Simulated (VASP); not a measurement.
Crystal: In4P.

```xyz
5
Lattice="5.3676 0.0000 0.0000 0.0000 5.3676 0.0000 0.0000 0.0000 5.3676" Properties=species:S:1:pos:R:3 pbc="T T T"
In    2.6838    0.0000    0.0000
In    0.0000    2.6838    0.0000
In    0.0000    0.0000    2.6838
In    2.6838    2.6838    2.6838
P     0.0000    0.0000    0.0000
```

The cell was generated, and may not be a known phase.

```yaml
Program: VASP 6.6.1
Task: relaxation of cell and atoms
Functional: PBE
Potentials_or_basis: VASP PAW PBE potentials, release 64 (In_d, P)
Cutoff: 600 eV
k_mesh: 8 × 8 × 8
Occupations: gaussian, width 0.1 eV
Spin: no spin polarisation
```

At the start: pressure -1.5 GPa; volume 30.93 Å³/atom.

**Question.** Where does the relaxation end?

**Answer.** Over 3 steps the energy falls by 7.1 meV/atom and the volume is 29.49 Å³/atom (-4.7 %); space group Pm-3m (No. 221, to 0.1 Å) before and after.

The path:
| step | energy change (eV) | largest force (eV/Å) | pressure (GPa) | volume (Å³) |
| --- | --- | --- | --- | --- |
| 1 | 0.0000 | 0.0000 | -1.49 | 154.64 |
| 2 | -0.0347 | 0.0000 | -0.20 | 148.28 |
| 3 | -0.0353 | 0.0000 | -0.02 | 147.43 |

Final structure:
```
CELL_PARAMETERS angstrom
5.28280 0.00000 0.00000
0.00000 5.28280 0.00000
0.00000 0.00000 5.28280
ATOMIC_POSITIONS crystal
In 0.50000 0.00000 0.00000
In 0.00000 0.50000 0.00000
In 0.00000 0.00000 0.50000
In 0.50000 0.50000 0.50000
P 0.00000 0.00000 0.00000
```

Cost: the PBE cell relaxation behind this (5 atoms in its input) took 4.1 min (wall time) on one MPI rank of Intel Xeon 6975P-C (Granite Rapids). Command: `mpirun -np 1 vasp_std > vasp.out`. The host was shared with other jobs.
